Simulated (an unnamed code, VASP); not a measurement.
## In: VASP beside the unnamed code

```xyz
4
Lattice="-2.7811 2.7811 3.5846 2.7811 -2.7811 3.5846 2.7811 2.7811 -3.5846" Properties=species:S:1:pos:R:3 pbc="T T T"
In    1.3919    4.1716    0.8962
In    1.3892   -1.3905    4.4808
In    1.3905    1.3892    2.6885
In    1.3905    1.3919   -0.8962
```

Alike in both runs: functional PBE; k mesh 12 × 12 × 12; occupations gaussian, width 0.1 eV; no spin polarisation.

The unnamed code relaxed the structure, and its values are those at the end. VASP's run is a single point on that final structure, the one shown.

```csv
,VASP,unnamed code
version,VASP 6.6.1,unnamed code
potentials or method,"VASP PAW PBE potentials, release 64 (In_d)","scalar-relativistic, plane waves, PAW"
plane-wave cutoff (eV),520,420
valence electrons in the cell,52,52
```

|  | VASP | unnamed code | unnamed code less VASP |
| --- | --- | --- | --- |
| gap on the k mesh at the Fermi level (eV) | none | none | - |
| pressure (GPa) | -0.1 | 0.0 | +0.03 |

A gap of «none» marks a metal or a gap that the smearing closes. With one functional, cell and mesh, what is left measures potentials, basis and numerics.

Cost of the runs:

|  | VASP | unnamed code |
| --- | --- | --- |
| wall time | not given | 12 min |
| run on | 1 core | 1 thread |
| processor | AMD EPYC 9R45 (Zen 5) | Arm Neoverse V1 |
| launch command | `mpirun -np 1 vasp_std > vasp.out` | `dft run input.yaml --threads 1 --pin off --max-ram 2560MiB --backend cpu --events-out ev --progress --plain --runs-dir out` |

Each time is that of a single run on a host shared with other jobs, which can slow it. The unnamed code's time covers its whole relaxation, of 13 steps. The unnamed code was a development build.
